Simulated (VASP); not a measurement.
# PtICl (P4/nmm) in VASP: single point with PBE

Aim: the single point of PtICl with PBE.

All numbers are computed with VASP 6.6.1; they aren't measurements. Logs are shortened: lines on timing, memory, paths and dates and some standing lists are left out, and cuts for length are marked.

**1. The cell of the first run**

Symmetry: P4/nmm, No. 129, tetragonal system. Conventional cell: a = 5.094 Å, b = 5.094 Å, c = 5.568 Å, α = 90.00°, β = 90.00°, γ = 90.00°. Within 3.4 Å of Pt (site symmetry 4mm) lie 4 Cl at 2.55 Å and 2 I at 2.78 to 2.79 Å. Within 3.8 Å of I (site symmetry 4mm) lie 2 Pt at 2.78 to 2.79 Å and 4 I at 3.60 Å and 8 Cl at 3.76 to 3.78 Å. Cl (site symmetry -4m2) has 4 Pt at 2.55 Å within 3.4 Å.

The cell was generated, and may not be a known phase.

**2. Single point, PBE**

INCAR reads:

```
  ALGO = Normal
  EDIFF = 1E-6
  ENCUT = 500
  GGA = PE
  GGA_COMPAT = F
  ISIF = 2
  ISMEAR = 0
  LASPH = T
  LCHARG = T
  LELF = T
  LREAL = F
  LVHAR = T
  LWAVE = F
  NBANDS = 33
  NELM = 120
  PREC = Accurate
  SIGMA = 0.15
```

KPOINTS reads:

```
k-points
0
Gamma
  3 3 2
```

POSCAR reads:

```
PtICl
1.0
    5.0938572417      0.0000000000      0.0000000000
    0.0000000000      5.0938572417      0.0000000000
    0.0000000000      0.0000000000      5.5677993730
Pt I Cl
2 2 2
Direct
    0.0000000000      0.5000000000      0.0026926154
    0.5000000000      0.0000000000      0.9973073846
    0.0000000000      0.5000000000      0.5021851311
    0.5000000000      0.0000000000      0.4978148689
    0.0000000000      0.0000000000      0.0000000000
    0.5000000000      0.5000000000      0.0000000000
```

Potentials or basis: VASP PAW PBE potentials, release 64 (Pt, I, Cl).

Command:

```sh
cat potpaw_PBE.64/Pt/POTCAR potpaw_PBE.64/I/POTCAR potpaw_PBE.64/Cl/POTCAR > POTCAR
mpirun -np 1 vasp_std > vasp.out
```

OUTCAR:

```text
EDIFF = 1E-6
   ENCUT = 500
   GGA = PE
   ISIF = 2
   ISMEAR = 0
   LASPH = T
   LREAL = F
   NELM = 120
   PREC = Accurate

 ion  position               nearest neighbor table
   1  0.000  0.500  0.003-   5 2.55   6 2.55   5 2.55   6 2.55   3 2.78   3 2.79
   2  0.500  0.000  0.997-   5 2.55   6 2.55   6 2.55   5 2.55   4 2.78   4 2.79
   3  0.000  0.500  0.502-   1 2.78   1 2.79
   4  0.500  0.000  0.498-   2 2.78   2 2.79
   5  0.000  0.000  0.000-   1 2.55   2 2.55   1 2.55   2 2.55
   6  0.500  0.500  0.000-   1 2.55   2 2.55   2 2.55   1 2.55

  LATTYP: Found a simple tetragonal cell.
 ALAT       =     5.0938572417
 C/A-ratio  =     1.0930418951

  Lattice vectors:

 A1 = (   5.0938572417,   0.0000000000,   0.0000000000)
 A2 = (   0.0000000000,   5.0938572417,   0.0000000000)
 A3 = (   0.0000000000,   0.0000000000,   5.5677993730)

Analysis of symmetry for initial positions (statically):
=====================================================================
 Subroutine PRICEL returns:
 Original cell was already a primitive cell.

 Routine SETGRP: Setting up the symmetry group for a
 simple tetragonal supercell.

 Subroutine GETGRP returns: Found 16 space group operations
 (whereof  8 operations were pure point group operations)
 out of a pool of 16 trial point group operations.

The static configuration has the point symmetry D_2d.
 The point group associated with its full space group is D_4h.

Analysis of symmetry for dynamics (positions and initial velocities):
=====================================================================
 Subroutine PRICEL returns:
 Original cell was already a primitive cell.

 Routine SETGRP: Setting up the symmetry group for a
 simple tetragonal supercell.

 Subroutine GETGRP returns: Found 16 space group operations
 (whereof  8 operations were pure point group operations)
 out of a pool of 16 trial point group operations.

The dynamic configuration has the point symmetry D_2d.
 The point group associated with its full space group is D_4h.

 Subroutine INISYM returns: Found 16 space group operations
 (whereof  8 operations are pure point group operations),
 and found     1 'primitive' translations

----------------------------------------------------------------------------------------

                                     Primitive cell

  volume of cell :     144.4698

[... 78 lines left out ...]
   LREAL  =      F    real-space projection
   EDIFFG = 0.1E-04   stopping-criterion for IOM
   NSW    =      0    number of steps for IOM
   IBRION =     -1    ionic relax: 0-MD 1-quasi-New 2-CG
   NFREE  =      0    steps in history (QN), initial steepest desc. (CG)
   ISIF   =      2    stress and relaxation
   ISYM   =      2    0-nonsym 1-usesym 2-fastsym
   POTIM  = 0.5000    time-step for ionic-motion
   TEBEG  =    0.0;   TEEND  =   0.0 temperature during run
   PSTRESS=    0.0 pullay stress
   NELECT =      48.0000    total number of electrons
   NUPDOWN=      -1.0000    fix difference up-down
   EMIN   =  10.00;   EMAX   =-10.00  energy-range for DOS
   EFERMI =   0.00;   METHOD = LEGACY
   ISMEAR =     0;   SIGMA  =   0.15  broadening in eV -4-tet -1-fermi 0-gaus
   EFERMI_NEDOS =   21; number of points for ismear=-14 and -15
   IALGO  =     38    algorithm
   IMIX   =      4    mixing-type and parameters
     AMIX     =   0.40;   BMIX     =  1.00
     AMIX_MAG =   1.60;   BMIX_MAG =  1.00
  volume/ion in A,a.u.               =      24.08       162.49
  Fermi-wavevector in a.u.,A,eV,Ry     =   1.133869  2.142702 17.492451  1.285659
  Thomas-Fermi vector in A             =   2.270572
   LORBIT       =      0    0 simple, 1 ext, 2 COOP (PROOUT), +10 PAW based schemes
   GGA     = PE    functional components
   LHFCALC =     F    Hartree Fock is set to
   AEXX    =    0.0000 exact exchange contribution
   IVDW    =     0    specifies the selected vdW correction
   LEPSILON=     F    determine dielectric tensor
   LRPA    =     F    only Hartree local field effects (RPA)
 non-spin polarized calculation
 Gauss-broadening in eV      SIGMA  =   0.15
  energy-cutoff  :      500.00
  volume of cell :      144.47
 maximum number of plane-waves:      3697
 NGX is ok and might be reduce to    40

 number of electron      48.0000002 magnetization

 Free energy of the ion-electron system (eV)
  ---------------------------------------------------
  ext. energy  EPLUGINS =         0.00000000
  ---------------------------------------------------
  free energy    TOTEN  =       -18.73795563 eV

  energy without entropy =      -18.69873794  energy(sigma->0) =      -18.71834678

 E-fermi :   5.8346     XC(G=0): -10.0056

 val. band max:        5.7304785350   @ k =   0.0000   0.0000   0.0000
 cond. band min:       5.9310499919   @ k =   0.3333   0.3333   0.5000
 fundamental gap:      0.2005714569
 Fermi energy:         5.8346080050

 k-point     1 :       0.0000    0.0000    0.0000
  band No.  band energies     occupation
      1     -11.3652      2.00000
      2     -10.8517      2.00000
      3      -7.2794      2.00000
      4      -6.2281      2.00000
      5      -0.3990      2.00000
      6      -0.3990      2.00000
[... 205 lines left out ...]
     32      11.8858      0.00000
     33      13.1574      0.00000

------------------------ aborting loop because EDIFF is reached ----------------------------------------

  FORCE on cell =-STRESS in cart. coord.  units (eV):
  Direction    XX          YY          ZZ          XY          YZ          ZX
  --------------------------------------------------------------------------------------
  -------------------------------------------------------------------------------------
  Total        0.5377696      0.5377696     -0.2508286      0.0000000      0.0000000      0.0000000
  in kB        5.9638912      5.9638912     -2.7817013      0.0000000      0.0000000      0.0000000
  external PRESSURE =       3.0486937 kB  Pullay stress =       0.0000000 kB

 VOLUME and BASIS-vectors are now :
 -----------------------------------------------------------------------------
  energy-cutoff  :      500.00
  volume of cell :      144.47
      direct lattice vectors                 reciprocal lattice vectors
     5.093857242  0.000000000  0.000000000     0.196314885  0.000000000  0.000000000
     0.000000000  5.093857242  0.000000000     0.000000000  0.196314885  0.000000000
     0.000000000  0.000000000  5.567799373     0.000000000  0.000000000  0.179604173

 POSITION                                       TOTAL-FORCE (eV/Angst)
 -----------------------------------------------------------------------------------
      0.00000      2.54693      0.01499        -0.000000     -0.000000     -0.016247
      2.54693      0.00000      5.55281         0.000000     -0.000000      0.016247
      0.00000      2.54693      2.79607         0.000000     -0.000000     -0.013973
      2.54693      0.00000      2.77173         0.000000     -0.000000      0.013973
      0.00000      0.00000      0.00000         0.000000      0.000000     -0.000000
      2.54693      2.54693      0.00000        -0.000000     -0.000000     -0.000000
 -----------------------------------------------------------------------------------
    total drift:                                0.000000      0.000000      0.000000

  FREE ENERGIE OF THE ION-ELECTRON SYSTEM (eV)
  ---------------------------------------------------
  free  energy   TOTEN  =       -18.7379556250 eV

  energy  without entropy=      -18.6987379373  energy(sigma->0) =      -18.71834678
```

Wall time 37 s (1 thread of Intel Xeon (Emerald Rapids), shared host); peak memory 0.25 GiB.

What came out:

* Free energy: -18.7380 eV
* Pressure: 0.3 GPa
* Largest force: 0.016 eV/Å
* Band gap on the k mesh: zero (bands 24 and 25 overlap by 1.82 eV)

Forces in eV/Å, atoms in the order of the input:
```
Pt   0.000  0.000 -0.016
Pt   0.000  0.000  0.016
I    0.000  0.000 -0.014
I    0.000  0.000  0.014
Cl   0.000  0.000  0.000
Cl   0.000  0.000  0.000
```

Caveat: the k points lie up to 0.56 Å⁻¹ apart, too coarse for converged energies and pressures of a metal; spin-orbit coupling is left out, which moves the levels of the heavy elements.

The gap in the log of VASP goes by the Fermi energy; the results here count the filled bands.